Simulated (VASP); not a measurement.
A run of VASP 6.6.1:

Contents of POSCAR:

```
BeAu
1.0
    4.6680000000      0.0000000000      0.0000000000
    0.0000000000      4.6680000000      0.0000000000
    0.0000000000      0.0000000000      4.6680000000
Be Au
4 4
Direct
    0.8440000000      0.8440000000      0.8440000000
    0.6560000000      0.1560000000      0.3440000000
    0.3440000000      0.6560000000      0.1560000000
    0.1560000000      0.3440000000      0.6560000000
    0.1500000000      0.1500000000      0.1500000000
    0.3500000000      0.8500000000      0.6500000000
    0.6500000000      0.3500000000      0.8500000000
    0.8500000000      0.6500000000      0.3500000000
```

Contents of INCAR.step1:

```
SYSTEM = BeAu
PREC = Accurate ; ENCUT = 660
ISMEAR = 0 ; SIGMA = 0.1
LREAL = .FALSE. ; LASPH = .TRUE.
NELM = 120 ; NBANDS = 36
GGA = PE ; ALGO = Normal
EDIFF = 1E-5 ; LWAVE = .TRUE.
LCHARG = .FALSE. ; GGA_COMPAT = .FALSE.
```

INCAR.step2

```
SYSTEM = BeAu
PREC = Accurate ; ENCUT = 660
EDIFF = 1E-6 ; ISMEAR = 0
SIGMA = 0.1 ; LREAL = .FALSE.
LASPH = .TRUE. ; NELM = 120
ALGO = Normal ; ISIF = 2
LWAVE = .FALSE. ; LCHARG = .TRUE.
METAGGA = R2SCAN ; LMIXTAU = .TRUE.
LUSE_VDW = .TRUE. ; IVDW_NL = 2
BPARAM = 11.95 ; CPARAM = 0.0093
LELF = .TRUE. ; LVHAR = .TRUE.
NBANDS = 36 ; ISTART = 1
GGA_COMPAT = .FALSE.
```

The input KPOINTS:

```
Automatic mesh
0
G
  4 4 4
  0 0 0
```

Potentials or basis: VASP PAW PBE potentials, release 64 (Be, Au).

Run with:

```bash
$ cat potpaw_PBE.64/Be/POTCAR potpaw_PBE.64/Au/POTCAR > POTCAR
$ cp INCAR.step1 INCAR
$ mpirun -np 1 vasp_std > vasp.out
$ cp INCAR.step2 INCAR
$ mpirun -np 1 vasp_std > vasp.out
```

Hardware: 1 thread of Intel Xeon 8259CL (shared host).

**Question.** Estimate the wall time of this run.

**Answer.** Wall time 5.1 min on 1 thread of Intel Xeon 8259CL, on a shared host, peak memory 0.52 GiB. Counts: k points 11.
